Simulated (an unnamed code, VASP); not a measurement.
**ZnSe in VASP and in the unnamed code**

```
Zn Se
1.0
     4.06540    0.00000    0.00000
    -2.03270    3.52074    0.00000
     0.00000    0.00000   18.01250
Zn Se
2 2
Direct
  0.33333 0.66667 0.26405
  0.00000 0.00000 0.49313
  0.66667 0.33333 0.24983
  0.33333 0.66667 0.47890
```

Alike in both runs: task single point; functional PBE; dispersion D3(BJ); k mesh 9 × 9 × 1; occupations gaussian, width 0.05 eV; no spin polarisation.

```csv
,VASP,unnamed code
version,VASP 6.6.1,unnamed code
potentials or method,"VASP PAW PBE potentials, release 64 (Zn, Se), cutoff 400 eV","scalar-relativistic, plane waves, PAW"
valence electrons in the cell,36,56
```

|  | VASP | unnamed code | unnamed code less VASP |
| --- | --- | --- | --- |
| gap on the k mesh at the Fermi level (eV) | 1.14 | 1.14 | -0.002 |
| least direct gap on the mesh (eV) | 1.14 | 1.14 | -0.002 |
| rms of the force components (eV/Å) | 0.055 | 0.054 | -0.0012 |

VASP's potentials hold 36 valence electrons a cell and the unnamed code's 56, so a difference there can come from the potentials and not from the codes.

Run times:

|  | VASP | unnamed code |
| --- | --- | --- |
| wall time | not given | 6.1 s |
| run on | 1 core | 1 thread |
| processor | Intel Xeon 6975P-C (Granite Rapids) | Intel Xeon 6975P-C (Granite Rapids) |
| launch command | `mpirun -np 1 vasp_std > vasp.out` | `dft run input.yaml --threads 1 --pin off --max-ram 3072MiB --backend cpu --events-out ev --progress --plain --runs-dir out` |

Each run was timed once on a shared host, so it is rough. A time includes anything else that the run computed. The unnamed code was a development build.
